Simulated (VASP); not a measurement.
A run of VASP 6.6.1 is set up as follows.

POSCAR

```
SrO
1.0
    0.0000000000      2.6342144499      2.6342144499
    2.6342144499      0.0000000000      2.6342144499
    2.6342144499      2.6342144499      0.0000000000
Sr O
1 1
Direct
    0.0000000000      0.0000000000      0.0000000000
    0.5000000000      0.5000000000      0.5000000000
```

The input INCAR.step1:

```
PREC = Accurate
ENCUT = 520
EDIFF = 1E-5
ISMEAR = -1
SIGMA = 0.05
LREAL = F
LASPH = T
NELM = 60
ALGO = Normal
ISIF = 2
LWAVE = T
LCHARG = F
NBANDS = 15
GGA = PE
```

Contents of INCAR.step2:

```
PREC = Accurate
ENCUT = 520
EDIFF = 1E-7
ISMEAR = -1
SIGMA = 0.05
LREAL = F
LASPH = T
NELM = 60
ALGO = Normal
ISIF = 2
LWAVE = F
LCHARG = F
GGA = PE
LHFCALC = T
HFSCREEN = 0.2079
PRECFOCK = Normal
NBANDS = 15
ISTART = 1
```

KPOINTS

```
Automatic mesh
0
Gamma
  4 4 4
```

Potentials or basis: VASP PAW PBE potentials, release 64 (Sr_sv, O).

Command:

```sh
$ cat potpaw_PBE.64/Sr_sv/POTCAR potpaw_PBE.64/O/POTCAR > POTCAR
$ cp INCAR.step1 INCAR
$ mpirun -np 1 vasp_std > vasp.out
$ cp INCAR.step2 INCAR
$ mpirun -np 1 vasp_std > vasp.out
```

(1) Estimate the band gap on the k mesh.

(2) What does it give for the pressure?

Answers

(1) 4.75 eV (least direct gap 4.89 eV).

(2) -4.9 GPa.

Caveat: the k points lie up to 0.52 Å⁻¹ apart; the PAW data sets were made with another functional, which shifts forces and pressure a little.

The HSE06 single point behind this (2 atoms in its input) took 2.8 min on one MPI rank of Intel Xeon 6975P-C (Granite Rapids). The host was shared with other jobs.
